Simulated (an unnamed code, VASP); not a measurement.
Ir in VASP and in the unnamed code

```
Ir
1.0
     2.66055    0.00000    0.00000
    -1.33027    2.30410    0.00000
     0.00000    0.00000    8.69210
Ir
4
Direct
  0.00000 0.00000 0.00000
  0.00000 0.00000 0.50000
  0.33333 0.66667 0.25000
  0.66667 0.33333 0.75000
```

Alike in both runs: task single point; functional LDA; k mesh 15 × 15 × 4; occupations fermi-dirac, width 0.1 eV; no spin polarisation.

```csv
,VASP,unnamed code
version,VASP 6.6.1,unnamed code
potentials or method,"VASP PAW LDA potentials, release 64 (Ir_sv_GW)","plane waves (420 eV) with PAW, scalar-relativistic"
plane-wave cutoff (eV),560,420
valence electrons in the cell,68,68
```

```tsv
	VASP	unnamed code	unnamed code less VASP
pressure (GPa)	17.7	18.0	+0.37
traceless stress, the component that is largest in VASP (GPa)	0.12	0.15	+0.021
```

The unnamed code warns that its potentials were made for another functional, while VASP's fit it. LDA's correlation is that of Perdew and Zunger in VASP and of Perdew and Wang (1992) in the unnamed code.

Neither program's run includes spin-orbit coupling.
